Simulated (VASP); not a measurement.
# Zn in VASP: a series of runs

Zn is run at these levels: PBE; tasks: density of states, electric field gradients.

All numbers are computed with VASP 6.6.1; they aren't measurements. Logs are shortened: lines on timing, memory, paths and dates and some standing lists are left out, and cuts for length are marked.

**1. The cell of the first run**

It takes space group Fd-3m (No. 227, cubic). Conventional cell: a = 5.818 Å, b = 5.818 Å, c = 5.818 Å, α = 90.00°, β = 90.00°, γ = 90.00°. Zn (site symmetry -43m) has 4 Zn at 2.52 Å within 3.3 Å.

**2. Density of states, PBE**

File POSCAR:

```
Zn
1.0
    0.0000000000      2.9088993262      2.9088993262
    2.9088993262      0.0000000000      2.9088993262
    2.9088993262      2.9088993262      0.0000000000
Zn
2
Direct
    0.0000000000      0.0000000000      0.0000000000
    0.2500000000      0.2500000000      0.2500000000
```

File INCAR.step1:

```
ALGO = Normal
EDIFF = 1E-6
ENCUT = 520
GGA = PE
ISIF = 2
ISMEAR = -1
LASPH = T
LCHARG = T
LREAL = F
LWAVE = F
NBANDS = 19
NELM = 80
PREC = Accurate
SIGMA = 0.05
```

File KPOINTS.step1:

```
k-points
0
Gamma
  11 11 11
```

File INCAR.step2:

```
ALGO = Normal
EDIFF = 1E-6
ENCUT = 520
GGA = PE
ICHARG = 11
ISIF = 2
ISMEAR = -5
LASPH = T
LCHARG = F
LORBIT = 11
LREAL = F
LWAVE = F
NEDOS = 1001
NELM = 80
PREC = Accurate
SIGMA = 0.05
```

File KPOINTS.step2:

```
k-points
0
Gamma
  17 17 17
```

Potentials or basis: VASP PAW PBE potentials, release 64 (Zn).

Started as:

```sh
$ cat potpaw_PBE.64/Zn/POTCAR > POTCAR
$ cp INCAR.step1 INCAR
$ cp KPOINTS.step1 KPOINTS
$ mpirun -np 1 vasp_std > vasp.out
$ cp INCAR.step2 INCAR
$ cp KPOINTS.step2 KPOINTS
$ mpirun -np 1 vasp_std > vasp.out
```

OUTCAR:

```text
EDIFF = 1E-6
   ENCUT = 520
   GGA = PE
   ICHARG = 11
   ISIF = 2
   ISMEAR = -5
   LASPH = T
   LORBIT = 11
   LREAL = F
   NELM = 80
   PREC = Accurate

 ion  position               nearest neighbor table
   1  0.000  0.000  0.000-   2 2.52   2 2.52   2 2.52   2 2.52
   2  0.250  0.250  0.250-   1 2.52   1 2.52   1 2.52   1 2.52

  LATTYP: Found a face centered cubic cell.
 ALAT       =     5.8177986524

  Lattice vectors:

 A1 = (   0.0000000000,   2.9088993262,   2.9088993262)
 A2 = (   2.9088993262,   0.0000000000,   2.9088993262)
 A3 = (   2.9088993262,   2.9088993262,   0.0000000000)

Analysis of symmetry for initial positions (statically):
=====================================================================
 Subroutine PRICEL returns:
 Original cell was already a primitive cell.

 Routine SETGRP: Setting up the symmetry group for a
 face centered cubic supercell.

 Subroutine GETGRP returns: Found 48 space group operations
 (whereof 24 operations were pure point group operations)
 out of a pool of 48 trial point group operations.

The static configuration has the point symmetry T_d .
 The point group associated with its full space group is O_h .

Analysis of symmetry for dynamics (positions and initial velocities):
=====================================================================
 Subroutine PRICEL returns:
 Original cell was already a primitive cell.

 Routine SETGRP: Setting up the symmetry group for a
 face centered cubic supercell.

 Subroutine GETGRP returns: Found 48 space group operations
 (whereof 24 operations were pure point group operations)
 out of a pool of 48 trial point group operations.

The dynamic configuration has the point symmetry T_d .
 The point group associated with its full space group is O_h .

 Subroutine INISYM returns: Found 48 space group operations
 (whereof 24 operations are pure point group operations),
 and found     1 'primitive' translations

----------------------------------------------------------------------------------------

                                     Primitive cell

  volume of cell :      49.2284

  direct lattice vectors                    reciprocal lattice vectors
     0.000000000  2.908899326  2.908899326    -0.171886320  0.171886320  0.171886320
[... 87 lines left out ...]
   NELM   =     80;   NELMIN=  2; NELMDL=  0     # of ELM steps
   EDIFF  = 0.1E-05   stopping-criterion for ELM
   LREAL  =      F    real-space projection
   EDIFFG = 0.1E-04   stopping-criterion for IOM
   NSW    =      0    number of steps for IOM
   IBRION =     -1    ionic relax: 0-MD 1-quasi-New 2-CG
   NFREE  =      0    steps in history (QN), initial steepest desc. (CG)
   ISIF   =      2    stress and relaxation
   ISYM   =      2    0-nonsym 1-usesym 2-fastsym
   POTIM  = 0.5000    time-step for ionic-motion
   TEBEG  =    0.0;   TEEND  =   0.0 temperature during run
   PSTRESS=    0.0 pullay stress
   NELECT =      24.0000    total number of electrons
   NUPDOWN=      -1.0000    fix difference up-down
   EMIN   =  10.00;   EMAX   =-10.00  energy-range for DOS
   EFERMI =   0.00;   METHOD = LEGACY
   ISMEAR =    -5;   SIGMA  =   0.05  broadening in eV -4-tet -1-fermi 0-gaus
   EFERMI_NEDOS =   21; number of points for ismear=-14 and -15
   IALGO  =     38    algorithm
   IMIX   =      4    mixing-type and parameters
     AMIX     =   0.40;   BMIX     =  1.00
     AMIX_MAG =   1.60;   BMIX_MAG =  1.00
  volume/ion in A,a.u.               =      24.61       166.10
  Fermi-wavevector in a.u.,A,eV,Ry     =   1.288467  2.434849 22.587666  1.660147
  Thomas-Fermi vector in A             =   2.420419
   LORBIT       =     11    0 simple, 1 ext, 2 COOP (PROOUT), +10 PAW based schemes
   GGA     = PE    functional components
   LHFCALC =     F    Hartree Fock is set to
   AEXX    =    0.0000 exact exchange contribution
   IVDW    =     0    specifies the selected vdW correction
   LEPSILON=     F    determine dielectric tensor
   LRPA    =     F    only Hartree local field effects (RPA)
 non-spin polarized calculation
 Fermi weights with tetrahedron method with Bloechl corrections
  energy-cutoff  :      520.00
  volume of cell :       49.23
 maximum number of plane-waves:      1363

 number of electron      24.0000012 magnetization

 Free energy of the ion-electron system (eV)
  ---------------------------------------------------
  ext. energy  EPLUGINS =         0.00000000
  ---------------------------------------------------
  free energy    TOTEN  =        -1.28060015 eV

  energy without entropy =       -1.28060015  energy(sigma->0) =       -1.28060015

 E-fermi :   0.2971     XC(G=0):  -8.9595

 val. band max:        0.2912335149   @ k =  -0.1765   0.2353   0.0588
 cond. band min:       0.2772407736   @ k =  -0.2353   0.2941   0.0588
 fundamental gap:     -0.0139927412
 Fermi energy:         0.2970667518

 k-point     1 :       0.0000    0.0000    0.0000
  band No.  band energies     occupation
      1      -7.2529      2.00000
      2      -7.2398      2.00000
      3      -7.2398      2.00000
      4      -7.2398      2.00000
      5      -7.2022      2.00000
      6      -7.2022      2.00000
[... 433 lines left out ...]
      3      -7.2429      2.00000
      4      -7.1557      2.00000
      5      -7.1299      2.00000
      6      -7.0592      2.00000
[... 8 lines left out ...]
     15       7.0322      0.00000
     16       7.3466      0.00000

 [... further k-points ...]
[... 5 lines left out ...]
  --------------------------------------------------------------------------------------
  -------------------------------------------------------------------------------------
  Total        0.2160606      0.2160606      0.2160606      0.0000000     -0.0000000     -0.0000000
  in kB        7.0318565      7.0318565      7.0318565      0.0000000     -0.0000000     -0.0000000
  external PRESSURE =       7.0318565 kB  Pullay stress =       0.0000000 kB

 VOLUME and BASIS-vectors are now :
 -----------------------------------------------------------------------------
  energy-cutoff  :      520.00
  volume of cell :       49.23
      direct lattice vectors                 reciprocal lattice vectors
     0.000000000  2.908899326  2.908899326    -0.171886320  0.171886320  0.171886320
     2.908899326  0.000000000  2.908899326     0.171886320 -0.171886320  0.171886320
     2.908899326  2.908899326  0.000000000     0.171886320  0.171886320 -0.171886320

 POSITION                                       TOTAL-FORCE (eV/Angst)
 -----------------------------------------------------------------------------------
      0.00000      0.00000      0.00000        -0.000000     -0.000000     -0.000000
      1.45445      1.45445      1.45445         0.000000      0.000000      0.000000
 -----------------------------------------------------------------------------------
    total drift:                               -0.000000      0.000000      0.000000

  FREE ENERGIE OF THE ION-ELECTRON SYSTEM (eV)
  ---------------------------------------------------
  free  energy   TOTEN  =        -1.2806001455 eV

  energy  without entropy=       -1.2806001455  energy(sigma->0) =       -1.28060015

 total charge

# of ion       s       p       d       tot
------------------------------------------
    1        0.725   0.284   9.718  10.727
    2        0.725   0.284   9.718  10.727
--------------------------------------------------
tot          1.450   0.567  19.436  21.454
```

OUTCAR.step1:

```text
EDIFF = 1E-6
   ENCUT = 520
   GGA = PE
   ISIF = 2
   ISMEAR = -1
[... 750 lines left out ...]
 -----------------------------------------------------------------------------------
      0.00000      0.00000      0.00000         0.000000      0.000000      0.000000
      1.45445      1.45445      1.45445        -0.000000     -0.000000     -0.000000
 -----------------------------------------------------------------------------------
    total drift:                               -0.000000      0.000000      0.000000

  FREE ENERGIE OF THE ION-ELECTRON SYSTEM (eV)
  ---------------------------------------------------
  free  energy   TOTEN  =        -1.2845775225 eV

  energy  without entropy=       -1.2777267713  energy(sigma->0) =       -1.28115215
```

Run time: 89 s. Hardware: 1 thread of Intel Xeon Platinum 8488C (Sapphire Rapids), shared host; peak memory 0.24 GiB.

What came out:

- Valence electrons inside the program's atomic spheres: Zn 10.73

Caveat: tetrahedron occupations give inexact forces and stress in metals.

**3. Electric field gradients, PBE (z stretched by +1 % at fixed volume)**

File INCAR:

```
ALGO = Normal ; EDIFF = 1E-8
ENCUT = 520 ; GGA = PE
ISIF = 2 ; ISMEAR = -1
LASPH = T ; LCHARG = F
LEFG = T ; LREAL = F
LWAVE = F ; NBANDS = 19
NELM = 80 ; PREC = Accurate
SIGMA = 0.05
```

File KPOINTS:

```
k-points
0
Gamma
  11 11 11
```

File POSCAR:

```
Zn
1.0
    0.0000000000      2.8944628916      2.9379881972
    2.8944628916      0.0000000000      2.9379881972
    2.8944628916      2.8944628916      0.0000000000
Zn
2
Direct
    0.0000000000      0.0000000000      0.0000000000
    0.2500000000      0.2500000000      0.2500000000
```

Potentials or basis: VASP PAW PBE potentials, release 64 (Zn).

Started as:

```sh
$ cat potpaw_PBE.64/Zn/POTCAR > POTCAR
$ mpirun -np 1 vasp_std > vasp.out
```

OUTCAR:

```text
EDIFF = 1E-8
   ENCUT = 520
   GGA = PE
   ISIF = 2
   ISMEAR = -1
   LASPH = T
   LREAL = F
   NELM = 80
   PREC = Accurate

 ion  position               nearest neighbor table
   1  0.000  0.000  0.000-   2 2.52   2 2.52   2 2.52   2 2.52
   2  0.250  0.250  0.250-   1 2.52   1 2.52   1 2.52   1 2.52

  LATTYP: Found a body centered tetragonal cell.
 ALAT       =     4.0933886771
 C/A-ratio  =     1.4354797108

  Lattice vectors:

 A1 = (  -2.8944628916,   0.0000000000,   2.9379881972)
 A2 = (   2.8944628916,   0.0000000000,   2.9379881972)
 A3 = (   0.0000000000,   2.8944628916,  -2.9379881972)

Analysis of symmetry for initial positions (statically):
=====================================================================
 Subroutine PRICEL returns:
 Original cell was already a primitive cell.

 Routine SETGRP: Setting up the symmetry group for a
 body centered tetragonal supercell.

 Subroutine GETGRP returns: Found 16 space group operations
 (whereof  8 operations were pure point group operations)
 out of a pool of 16 trial point group operations.

The static configuration has the point symmetry D_2d.
 The point group associated with its full space group is D_4h.

Analysis of symmetry for dynamics (positions and initial velocities):
=====================================================================
 Subroutine PRICEL returns:
 Original cell was already a primitive cell.

 Routine SETGRP: Setting up the symmetry group for a
 body centered tetragonal supercell.

 Subroutine GETGRP returns: Found 16 space group operations
 (whereof  8 operations were pure point group operations)
[... 151 lines left out ...]

 val. band max:        0.2904981050   @ k =  -0.3636   0.1818   0.4545
 cond. band min:       0.3134547244   @ k =  -0.4545   0.2727   0.0000
 fundamental gap:      0.0229566194
 Fermi energy:         0.3042394929

 k-point     1 :       0.0000    0.0000    0.0000
  band No.  band energies     occupation
      1      -7.2530      2.00000
      2      -7.2440      2.00000
      3      -7.2440      2.00000
      4      -7.2338      2.00000
      5      -7.2080      2.00000
      6      -7.1931      2.00000
[... 505 lines left out ...]
      6      -6.9263      2.00000
[... 11 lines left out ...]
     18       9.0166      0.00000
     19      10.3368      0.00000

 [... further k-points ...]
[... 5 lines left out ...]
  --------------------------------------------------------------------------------------
  -------------------------------------------------------------------------------------
  Total        0.0322336      0.0322336      0.0888846      0.0000000      0.0000000      0.0000000
  in kB        1.0490682      1.0490682      2.8928184      0.0000000      0.0000000      0.0000000
  external PRESSURE =       1.6636516 kB  Pullay stress =       0.0000000 kB

 VOLUME and BASIS-vectors are now :
 -----------------------------------------------------------------------------
  energy-cutoff  :      520.00
  volume of cell :       49.23
      direct lattice vectors                 reciprocal lattice vectors
     0.000000000  2.894462892  2.937988197    -0.172743621  0.172743621  0.170184482
     2.894462892  0.000000000  2.937988197     0.172743621 -0.172743621  0.170184482
     2.894462892  2.894462892  0.000000000     0.172743621  0.172743621 -0.170184482

 POSITION                                       TOTAL-FORCE (eV/Angst)
 -----------------------------------------------------------------------------------
      0.00000      0.00000      0.00000         0.000000      0.000000      0.000000
      1.44723      1.44723      1.46899         0.000000     -0.000000     -0.000000
 -----------------------------------------------------------------------------------
    total drift:                               -0.000000      0.000000      0.000000

  FREE ENERGIE OF THE ION-ELECTRON SYSTEM (eV)
  ---------------------------------------------------
  free  energy   TOTEN  =        -1.2848431602 eV

  energy  without entropy=       -1.2779484656  energy(sigma->0) =       -1.28139581

 Electric field gradients (V/A^2)
---------------------------------------------------------------------
 ion       V_xx      V_yy      V_zz      V_xy      V_xz      V_yz
---------------------------------------------------------------------
   1       0.679     0.679    -1.357    -0.005     0.004     0.004
   2       0.679     0.679    -1.357    -0.005     0.004     0.004
---------------------------------------------------------------------

 Electric field gradients after diagonalization (V/A^2)
 (convention: |V_zz| > |V_xx| > |V_yy|)
----------------------------------------------------------------------
 ion       V_xx      V_yy      V_zz     asymmetry (V_yy - V_xx)/ V_zz
----------------------------------------------------------------------
   1       0.684     0.674    -1.357       0.007
   2       0.684     0.674    -1.357       0.007
----------------------------------------------------------------------

           NMR quadrupolar parameters

 Cq : quadrupolar parameter    Cq=e*Q*V_zz/h
 eta: asymmetry parameters     (V_yy - V_xx)/ V_zz
 Q  : nuclear electric quadrupole moment in mb (millibarn)
----------------------------------------------------------------------
 ion       Cq(MHz)       eta       Q (mb)
----------------------------------------------------------------------
   1      -0.003       0.007       1.000
   2      -0.003       0.007       1.000
----------------------------------------------------------------------
```

OSZICAR:

```text
N       E                     dE             d eps       ncg     rms          rms(c)
DAV:   1     0.118691735022E+03    0.11869E+03   -0.12339E+04  4788   0.171E+03
DAV:   2     0.476643282643E+01   -0.11393E+03   -0.11120E+03  4806   0.288E+02
DAV:   3    -0.133843373330E+01   -0.61049E+01   -0.60859E+01  5316   0.737E+01
DAV:   4    -0.138952166545E+01   -0.51088E-01   -0.51077E-01  5310   0.753E+00
DAV:   5    -0.138961188350E+01   -0.90218E-04   -0.90217E-04  5209   0.271E-01    0.225E+00
DAV:   6    -0.128942490417E+01    0.10019E+00   -0.46815E-01  5719   0.122E+01    0.170E+00
DAV:   7    -0.128618827924E+01    0.32366E-02   -0.16909E-02  5187   0.184E+00    0.851E-01
DAV:   8    -0.128478087189E+01    0.14074E-02   -0.28119E-03  5166   0.438E-01    0.421E-02
DAV:   9    -0.128483953608E+01   -0.58664E-04   -0.16986E-04  5388   0.110E-01    0.385E-02
DAV:  10    -0.128484381088E+01   -0.42748E-05   -0.23562E-05  5120   0.402E-02    0.451E-03
DAV:  11    -0.128484345455E+01    0.35632E-06   -0.31356E-07  5650   0.706E-03    0.334E-03
DAV:  12    -0.128484315903E+01    0.29552E-06   -0.28079E-07  5109   0.254E-03    0.652E-04
DAV:  13    -0.128484316023E+01   -0.12019E-08   -0.19970E-09  3991   0.276E-04
   1 F= -.12848432E+01 E0= -.12813958E+01  d E =-.689469E-02
```

stdout:

```text
POSCAR found type information on POSCAR Zn
 POSCAR found :  1 types and       2 ions
 scaLAPACK will be used
 LDA part: xc-table for (Slater+PW92), standard interpolation
 POSCAR, INCAR and KPOINTS ok, starting setup
 FFT: planning ... GRIDC
 FFT: planning ... GRID_SOFT
 FFT: planning ... GRID
 WAVECAR not read
 entering main loop
ion   1

ion   2
```

Wall time 74 s (1 thread of Intel Xeon 6975P-C, shared host); peak memory 0.24 GiB.

What came out:

- Free energy: -1.2848 eV
- Pressure: 0.2 GPa
- Band gap on the k mesh: zero (band 12 reaches 5.42 eV, above the bottom of band 13 at -0.37 eV)

Stress tensor (GPa, compression positive):
```
0.10 0.00 0.00
0.00 0.10 0.00
0.00 0.00 0.29
```

Levels at points of the mesh, in eV from the Fermi level:
| k point | band 9 | band 10 | band 11 | band 12 | band 13 | band 14 | band 15 | band 16 |
| --- | --- | --- | --- | --- | --- | --- | --- | --- |
| (0.00, 0.00, 0.00) | -6.95 | -6.76 | -6.76 | 5.12 | 5.22 | 5.22 | 6.65 | 6.65 |

Electric field gradients, principal values (V/Å²):
```csv
atom,least,middle,greatest (by size)
1 Zn,0.674,0.684,-1.357
2 Zn,0.674,0.684,-1.357
```

Caveat: without QUAD_EFG the Cq values of the log hold for a quadrupole moment of 1 mb, not for the nuclei.

(Part 1 of 2 ends here.)
